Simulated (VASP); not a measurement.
The system is Re3Au.

```xyz
4
Lattice="3.9350 0.0000 0.0000 0.0000 3.9350 0.0000 0.0000 0.0000 3.9350" Properties=species:S:1:pos:R:3 pbc="T T T"
Re    0.0000    0.0000    0.0000
Re    0.0000    1.9675    1.9675
Re    1.9675    0.0000    1.9675
Au    1.9675    1.9675    0.0000
```

```yaml
Program: VASP 6.6.1
Task: relaxation of cell and atoms
Functional: LDA
Potentials_or_basis: VASP PAW LDA potentials, release 64 (Re, Au)
Cutoff: 600 eV
k_mesh: 5 × 5 × 5
Occupations: gaussian, width 0.05 eV
Spin: no spin polarisation
```

At the start: pressure -13.1 GPa; volume 15.23 Å³/atom.

**Question.** How do energy, volume and symmetry change on relaxing?

**Answer.** Over 5 steps the energy falls by 24.9 meV/atom and the volume is 14.64 Å³/atom (-3.9 %); space group Pm-3m (No. 221, to 0.1 Å) before and after.

Step by step:
```tsv
step	energy change (eV)	largest force (eV/Å)	pressure (GPa)	volume (Å³)
1	0.0000	0.0000	-13.15	60.93
2	1.5822	0.0000	77.15	50.56
3	-0.0992	0.0000	-0.94	58.74
4	-0.0996	0.0000	-0.20	58.62
5	-0.0997	0.0000	0.09	58.58
```

Final structure:
```
Re Au
1.0
     3.88369    0.00000    0.00000
     0.00000    3.88369    0.00000
     0.00000    0.00000    3.88369
Re Au
3 1
Direct
  0.00000 0.00000 0.00000
  0.00000 0.50000 0.50000
  0.50000 0.00000 0.50000
  0.50000 0.50000 0.00000
```

The LDA cell relaxation behind this (4 atoms in its input) took 63 s on one MPI rank of Intel Xeon 8481C. The command was `mpirun -np 1 vasp_std > vasp.out`. The host was shared with other jobs, which can slow a run.
